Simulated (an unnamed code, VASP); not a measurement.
Te3O7 in VASP and in the unnamed code

```xyz
10
Lattice="2.9907 1.7267 8.0415 -2.9907 1.7267 8.0415 0.0000 -3.4534 8.0415" Properties=species:S:1:pos:R:3 pbc="T T T"
Te    0.0000    0.0000   10.0142
Te    0.0000    0.0000   14.1103
Te    0.0000    0.0000    0.0000
O     0.0000    0.0000   12.0623
O     0.0000   -1.7775    9.3232
O     1.5394    0.8888    9.3232
O    -1.5394    0.8888    9.3232
O     1.5394   -0.8888   14.8013
O    -1.5394   -0.8888   14.8013
O     0.0000    1.7775   14.8013
```

Alike in both runs: functional PBE; k mesh 6 × 6 × 6; occupations gaussian, width 0.02 eV; no spin polarisation.

The unnamed code relaxed the structure, and its values are those at the end. VASP's run is a single point on that final structure, the one shown.

|  | VASP | unnamed code |
| --- | --- | --- |
| version | VASP 6.6.1 | unnamed code |
| potentials or method | VASP PAW PBE potentials, release 64 (Te, O) | scalar-relativistic, plane waves, PAW |
| plane-wave cutoff (eV) | 520 | 420 |
| valence electrons in the cell | 60 | 90 |

The unnamed code gave:

```
gap on the k mesh at the Fermi level (eV) : none
pressure (GPa)                            : 0.0
rms of the force components (eV/Å)        : 0.001
```

**Question.** What did VASP give for the same quantities?

**Answer.** gap on the k mesh at the Fermi level (eV): none; pressure (GPa): -0.2; rms of the force components (eV/Å): 0.042.

A gap of «none» marks a metal or a gap that the smearing closes. With one functional, cell and mesh, what is left measures potentials, basis and numerics. VASP's potentials hold 60 valence electrons a cell and the unnamed code's 90, so a difference there can come from the potentials and not from the codes. The unnamed code's warnings: xc potential rough in thin density.

Neither program's run includes spin-orbit coupling.

Time and hardware:

- unnamed code: 139 s of wall time on 1 thread of an Arm Neoverse V1, started by `dft run input.yaml --threads 1 --pin off --max-ram 2560MiB --backend cpu --events-out ev --progress --plain --runs-dir out`.

Each run was timed once on a host shared with other jobs, which can slow it. The unnamed code's time covers its whole relaxation, of 5 steps. The unnamed code was a development build. These times show the scale of the cost.
